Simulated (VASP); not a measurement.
Hf5H2, 14 atoms in the cell. The structure is hexagonal, space group P6_3/mmc (No. 194). Conventional cell: a = 3.150 Å, b = 3.150 Å, c = 25.200 Å, α = 90.00°, β = 90.00°, γ = 120.00°. Within 2.5 Å of Hf (site symmetry 3m) lie 1 H at 1.89 Å. Hf (site symmetry 3m) has 3 H at 1.92 Å within 2.6 Å. Within 4.1 Å of Hf (site symmetry -6m2) lie 12 Hf at 3.11 to 3.15 Å and 2 H at 3.15 Å. Within 2.5 Å of H (site symmetry 3m) lie 4 Hf at 1.89 to 1.92 Å. 

```yaml
Program: VASP 6.6.1
Task: relaxation of cell and atoms
Functional: PBE
Potentials_or_basis: VASP PAW PBE potentials, release 64 (Hf_pv, H)
Cutoff: 600 eV
k_mesh: 6 × 6 × 1
Occupations: gaussian, width 0.2 eV
Spin: no spin polarisation
Dipole_correction: no
Further_INCAR_settings: ALGO = Normal; EDIFF = 1e-07; IBRION = 2; EDIFFG = -0.08; NSW = 36; ISIF = 3
```

Potentials or basis: VASP PAW PBE potentials, release 64 (Hf_pv, H).

Run with:

```console
$ cat potpaw_PBE.64/Hf_pv/POTCAR potpaw_PBE.64/H/POTCAR > POTCAR
$ mpirun -np 1 vasp_std > vasp.out
```

Hardware: 1 thread of Intel(R) Xeon(R) 6975P-C (Granite Rapids) (shared host).

Task: How long does it take, and how much memory?

Result: Wall time 24 min on 1 thread of Intel(R) Xeon(R) 6975P-C (Granite Rapids), on a shared host, peak memory 0.49 GiB. Counts: scf iterations 141, k points 7, ion steps 9.
